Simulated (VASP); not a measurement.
# NaSi7O15 (a cell with a defect) in VASP: single point with LDA

Aim: the single point of NaSi7O15 (a cell with a defect) with LDA.

Program: VASP 6.6.1. These are calculated values, not measurements. Logs are shortened: lines on timing, memory, paths and dates and some standing lists are left out, and cuts for length are marked.

**1. The cell of the first run**

The cell holds a defect, 23 atoms: a = 8.726 Å, b = 8.726 Å, c = 7.186 Å, α = 65.69°, β = 65.69°, γ = 48.63°.

**2. Single point, LDA**

INCAR reads:

```
SYSTEM = NaSi7O15
PREC = Accurate
ENCUT = 520
EDIFF = 1E-6
ISMEAR = -1
SIGMA = 0.01
LREAL = .FALSE.
LASPH = .TRUE.
NELM = 120
ALGO = Normal
ISIF = 2
LWAVE = .FALSE.
LCHARG = .TRUE.
LELF = .TRUE.
LVHAR = .TRUE.
NELECT = 126.0
NBANDS = 80
GGA_COMPAT = .FALSE.
```

KPOINTS reads:

```
Automatic mesh
0
Gamma
  1 1 1
  0.25 0.25 0.25
```

POSCAR reads:

```
NaSi7O15
1.0
    0.0000000000      5.0813926894      7.0944098913
    5.0813926894      0.0000000000      7.0944098913
    5.0813926894      5.0813926894      0.0000000000
Si Na O
7 1 15
Direct
    0.2532251635      0.2469696773      0.4333114960
    0.7646327687      0.7435266838      0.9385534378
   -0.0228241035      0.7224167838      0.2035493015
    0.6811408284      0.0217145820      0.4996625105
    0.4363120618      0.8245853672      0.3668866221
    0.9444792649      0.3151493366      0.8748460458
    0.0653268662     -0.0166599690      0.2346092550
    0.4425274111      0.5878331008      0.8952027622
    0.0980832656      0.2387512582      0.6513783488
    0.5891861529      0.7467033480      0.1406257159
    0.7814786434      0.8340466151      0.3885057560
    0.4467489824      0.2192827311      0.4649084136
    0.9102118132      0.7655066033      0.9988355442
    0.2327191329      0.8392085638      0.3823538243
    0.7478465575      0.3174250221      0.9507605476
    0.1011107874      0.1470818730      0.0482521785
    0.5279607095      0.6868205461      0.5675391926
    0.3474630833      0.0732576508      0.3112688941
    0.9093829598      0.5346897606      0.8476083165
    0.1090072454      0.8174183110      1.1274276115
    0.8357485795      0.0921369390      0.3916562825
    0.1336640148      0.4729657268      0.2771109327
    0.6621698809      0.9429261664      0.7502218949
```

Potentials or basis: VASP PAW LDA potentials, release 64 (Si, Na_pv, O).

Command:

```console
$ cat potpaw_LDA.64/Si/POTCAR potpaw_LDA.64/Na_pv/POTCAR potpaw_LDA.64/O/POTCAR > POTCAR
$ mpirun -np 1 vasp_std > vasp.out
```

OUTCAR:

```text
SYSTEM = NaSi7O15
   PREC = Accurate
   ENCUT = 520
   EDIFF = 1E-6
   ISMEAR = -1
   LREAL = .FALSE.
   LASPH = .TRUE.
   NELM = 120
   ISIF = 2
   NELECT = 126.0

 ion  position               nearest neighbor table
   1  0.253  0.247  0.433-   9 1.61  18 1.61  22 1.63  12 1.64   4 3.00   5 3.07
   2  0.765  0.744  0.939-  10 1.61  19 1.61  23 1.63  13 1.64   3 3.04   4 3.10   6 3.12
   3  0.977  0.722  0.204-  22 1.61  13 1.62  11 1.62  20 1.64   7 2.95   4 3.03   2 3.04
   4  0.681  0.022  0.500-  12 1.62  23 1.62  21 1.63  11 1.64   7 2.96   1 3.00   3 3.03   2 3.10

   5  0.436  0.825  0.367-  17 1.55  14 1.65  18 1.67  10 1.68   7 2.97   1 3.07
   6  0.944  0.315  0.875-  15 1.56   9 1.66  19 1.66  16 1.68   7 2.87   2 3.12
   7  0.065  0.983  0.235-  14 1.61  16 1.61  21 1.64  20 1.67   6 2.87   3 2.95   4 2.96   5 2.97

   8  0.443  0.588  0.895-  17 2.14  15 2.15
   9  0.098  0.239  0.651-   1 1.61   6 1.66
  10  0.589  0.747  0.141-   2 1.61   5 1.68
  11  0.781  0.834  0.389-   3 1.62   4 1.64
  12  0.447  0.219  0.465-   4 1.62   1 1.64
  13  0.910  0.766  0.999-   3 1.62   2 1.64
[... 8 lines left out ...]
  22  0.134  0.473  0.277-   3 1.61   1 1.63
  23  0.662  0.943  0.750-   4 1.62   2 1.63

  LATTYP: Found a body centered tetragonal cell.
 ALAT       =     7.1861744571
 C/A-ratio  =     1.9744608021

  Lattice vectors:

 A1 = (  -5.0813926894,   0.0000000000,   7.0944098913)
 A2 = (   5.0813926894,   0.0000000000,   7.0944098913)
 A3 = (   0.0000000000,   5.0813926894,  -7.0944098913)

Analysis of symmetry for initial positions (statically):
=====================================================================
 Subroutine PRICEL returns:
 Original cell was already a primitive cell.

 Routine SETGRP: Setting up the symmetry group for a
 body centered tetragonal supercell.

 Subroutine GETGRP returns: Found  1 space group operations
 (whereof  1 operations were pure point group operations)
 out of a pool of 16 trial point group operations.

The static configuration has the point symmetry C_1 .

Analysis of symmetry for dynamics (positions and initial velocities):
=====================================================================
 Subroutine PRICEL returns:
 Original cell was already a primitive cell.

 Routine SETGRP: Setting up the symmetry group for a
 body centered tetragonal supercell.

 Subroutine GETGRP returns: Found  1 space group operations
 (whereof  1 operations were pure point group operations)
 out of a pool of 16 trial point group operations.

[... 119 lines left out ...]
   ENCUT  =  520.0 eV  38.22 Ry    6.18 a.u.  16.23 16.23 13.36*2*pi/ulx,y,z
   NELM   =    120;   NELMIN=  2; NELMDL= -5     # of ELM steps
   EDIFF  = 0.1E-05   stopping-criterion for ELM
   LREAL  =      F    real-space projection
[... 7 lines left out ...]
   TEBEG  =    0.0;   TEEND  =   0.0 temperature during run
   PSTRESS=    0.0 pullay stress
   NELECT =     126.0000    total number of electrons
   NUPDOWN=      -1.0000    fix difference up-down
   EMIN   =  10.00;   EMAX   =-10.00  energy-range for DOS
   EFERMI =   0.00;   METHOD = LEGACY
   ISMEAR =    -1;   SIGMA  =   0.01  broadening in eV -4-tet -1-fermi 0-gaus
   EFERMI_NEDOS =   21; number of points for ismear=-14 and -15
   IALGO  =     38    algorithm
   IMIX   =      4    mixing-type and parameters
     AMIX     =   0.40;   BMIX     =  1.00
     AMIX_MAG =   1.60;   BMIX_MAG =  1.00
  volume/ion in A,a.u.               =      15.93       107.49
  Fermi-wavevector in a.u.,A,eV,Ry     =   1.146994  2.167504 17.899755  1.315595
  Thomas-Fermi vector in A             =   2.283676
   LORBIT       =      0    0 simple, 1 ext, 2 COOP (PROOUT), +10 PAW based schemes
   GGA     = CA    functional components
   LHFCALC =     F    Hartree Fock is set to
   AEXX    =    0.0000 exact exchange contribution
   IVDW    =     0    specifies the selected vdW correction
   LEPSILON=     F    determine dielectric tensor
   LRPA    =     F    only Hartree local field effects (RPA)
 non-spin polarized calculation
  energy-cutoff  :      520.00
  volume of cell :      366.36
 maximum number of plane-waves:      9873
 NGX is ok and might be reduce to    70

 number of electron     126.0000014 magnetization

 Free energy of the ion-electron system (eV)
  ---------------------------------------------------
  ext. energy  EPLUGINS =         0.00000000
  ---------------------------------------------------
  free energy    TOTEN  =      -188.40363501 eV

  energy without entropy =     -188.40363501  energy(sigma->0) =     -188.40363501

 E-fermi :   0.5554     XC(G=0):  -8.4677

 val. band max:        0.2673241118   @ k =   0.2500   0.2500   0.2500
 cond. band min:       4.4955363760   @ k =   0.0000   0.2500   0.0000
 fundamental gap:      4.2282122642
 Fermi energy:         0.5554333511

 k-point     1 :       0.2500    0.2500    0.2500
  band No.  band energies     occupation
      1     -20.9963      2.00000
      2     -20.9260      2.00000
      3     -20.8951      2.00000
      4     -20.3456      2.00000
      5     -19.6501      2.00000
      6     -19.4734      2.00000
[... 301 lines left out ...]
     74       8.2308      0.00000
     75       8.3831      0.00000
 [bands above 75 left out]

------------------------ aborting loop because EDIFF is reached ----------------------------------------

  FORCE on cell =-STRESS in cart. coord.  units (eV):
  Direction    XX          YY          ZZ          XY          YZ          ZX
  --------------------------------------------------------------------------------------
  -------------------------------------------------------------------------------------
  Total       -5.4293636      2.2850853      0.7237512     -0.5036282      2.6601916      1.7008455
  in kB      -23.7436628      9.9931222      3.1651048     -2.2024641     11.6335354      7.4381282
  external PRESSURE =      -3.5284786 kB  Pullay stress =       0.0000000 kB

 VOLUME and BASIS-vectors are now :
 -----------------------------------------------------------------------------
  energy-cutoff  :      520.00
  volume of cell :      366.36
      direct lattice vectors                 reciprocal lattice vectors
     0.000000000  5.081392689  7.094409891    -0.098398221  0.098398221  0.070478025
     5.081392689  0.000000000  7.094409891     0.098398221 -0.098398221  0.070478025
     5.081392689  5.081392689  0.000000000     0.098398221  0.098398221 -0.070478025

 POSITION                                       TOTAL-FORCE (eV/Angst)
 -----------------------------------------------------------------------------------
      3.45678      3.48856      3.54859        -0.021398     -0.038480      0.051945
      8.54731      8.65456     10.69950         0.006591     -0.030542      0.059125
      4.70520      5.99973     12.05761        -0.100714     -0.025522     -0.013201
      2.64932      6.00013      4.98634         0.079059     -0.015697     -0.020109
      6.05434      4.08137      8.94532        -0.055107     -0.120111      0.019229
      6.04683      9.24471      8.93632        -0.055571      0.065206      0.138748
[... 15 lines left out ...]
      3.81143      2.08731      4.30368         0.228467      0.084759     -0.023710
      8.60355      7.17692     11.38721        -0.346354      0.101377     -0.009306
 -----------------------------------------------------------------------------------
    total drift:                               -0.000390     -0.000731      0.000197

  FREE ENERGIE OF THE ION-ELECTRON SYSTEM (eV)
  ---------------------------------------------------
  free  energy   TOTEN  =      -188.4036350058 eV

  energy  without entropy=     -188.4036350058  energy(sigma->0) =     -188.40363501
```

OSZICAR:

```text
N       E                     dE             d eps       ncg     rms          rms(c)
DAV:   1     0.965210688877E+03    0.96521E+03   -0.63248E+04   640   0.145E+03
DAV:   2    -0.112875520399E+03   -0.10781E+04   -0.10357E+04   760   0.354E+02
DAV:   3    -0.213245669680E+03   -0.10037E+03   -0.99751E+02   752   0.123E+02
DAV:   4    -0.215771031921E+03   -0.25254E+01   -0.25146E+01   792   0.215E+01
DAV:   5    -0.215846638009E+03   -0.75606E-01   -0.75489E-01   832   0.361E+00    0.395E+01
DAV:   6    -0.189166895813E+03    0.26680E+02   -0.11156E+02   768   0.415E+01    0.190E+01
DAV:   7    -0.188834027635E+03    0.33287E+00   -0.56241E+00   824   0.815E+00    0.739E+00
DAV:   8    -0.188477087576E+03    0.35694E+00   -0.70393E-01   808   0.326E+00    0.271E+00
DAV:   9    -0.188398681513E+03    0.78406E-01   -0.13294E-01   832   0.175E+00    0.756E-01
DAV:  10    -0.188400419021E+03   -0.17375E-02   -0.36902E-02   832   0.704E-01    0.393E-01
DAV:  11    -0.188402499374E+03   -0.20804E-02   -0.10947E-02   744   0.415E-01    0.159E-01
DAV:  12    -0.188403373888E+03   -0.87451E-03   -0.19823E-03   728   0.184E-01    0.605E-02
DAV:  13    -0.188403539823E+03   -0.16593E-03   -0.76358E-04   776   0.961E-02    0.346E-02
DAV:  14    -0.188403616722E+03   -0.76899E-04   -0.11448E-04   712   0.436E-02    0.170E-02
DAV:  15    -0.188403632446E+03   -0.15725E-04   -0.32581E-05   768   0.224E-02    0.554E-03
DAV:  16    -0.188403634331E+03   -0.18848E-05   -0.49751E-06   656   0.102E-02    0.401E-03
DAV:  17    -0.188403635006E+03   -0.67478E-06   -0.70394E-07   536   0.415E-03
   1 F= -.18840364E+03 E0= -.18840364E+03  d E =-.141849E-12
```

stdout:

```text
POSCAR found type information on POSCAR SiNaO
 POSCAR found :  3 types and      23 ions
 scaLAPACK will be used
 -----------------------------------------------------------------------------
|                                                                             |
|                                                                             |
|     You have a (more or less) 'large supercell' and for larger cells it     |
|     might be more efficient to use real-space projection operators.         |
|     Therefore, try LREAL= Auto in the INCAR file.                           |
|     Mind: For very accurate calculation, you might also keep the            |
|     reciprocal projection scheme (i.e. LREAL=.FALSE.).                      |
|                                                                             |
 -----------------------------------------------------------------------------

 LDA part: xc-table for (Slater(with rela. corr.)+CA(PZ))
 , standard interpolation
 POSCAR, INCAR and KPOINTS ok, starting setup
 FFT: planning ... GRIDC
 FFT: planning ... GRID_SOFT
 FFT: planning ... GRID
 WAVECAR not read
 entering main loop
 the old and the new charge density differ
 old charge density:   125.00000 new  126.00000
    0.395E+01
```

Run time: 3.8 min. Hardware: 1 thread of Intel Xeon 8481C, shared host; peak memory 0.46 GiB.

What came out:

| Property | Result |
| --- | --- |
| Free energy | -188.4036 eV |
| Largest force | 0.529 eV/Å |

Forces in eV/Å, atoms in the order of the input:
```
Si  -0.021 -0.038  0.052
Si   0.007 -0.031  0.059
Si  -0.101 -0.026 -0.013
Si   0.079 -0.016 -0.020
Si  -0.055 -0.120  0.019
Si  -0.056  0.065  0.139
Si  -0.006  0.049  0.023
Na  -0.116  0.037  0.137
O    0.168  0.029  0.256
O    0.181  0.058  0.264
O    0.003  0.007  0.338
O   -0.331  0.058 -0.338
O    0.143  0.136 -0.370
O   -0.068 -0.261  0.409
O    0.014  0.110  0.372
O    0.020 -0.235 -0.402
O    0.042 -0.296  0.055
O    0.164  0.261 -0.175
O    0.160 -0.014 -0.275
O    0.348  0.009 -0.233
O   -0.457  0.032 -0.264
O    0.228  0.085 -0.024
O   -0.346  0.101 -0.009
```

Levels at points of the mesh, in eV from the Fermi level:
| k point | band 61 | band 62 | band 63 | band 64 | band 65 | band 66 |
| --- | --- | --- | --- | --- | --- | --- |
| (0.25, 0.25, 0.25) | -0.51 | -0.36 | -0.29 | 3.94 | 6.01 | 6.26 |

Caveat: the cell carries a net charge on a neutralising background, which shifts energy and pressure; the cell is charged against a uniform background, so pressure and absolute levels hang on convention.
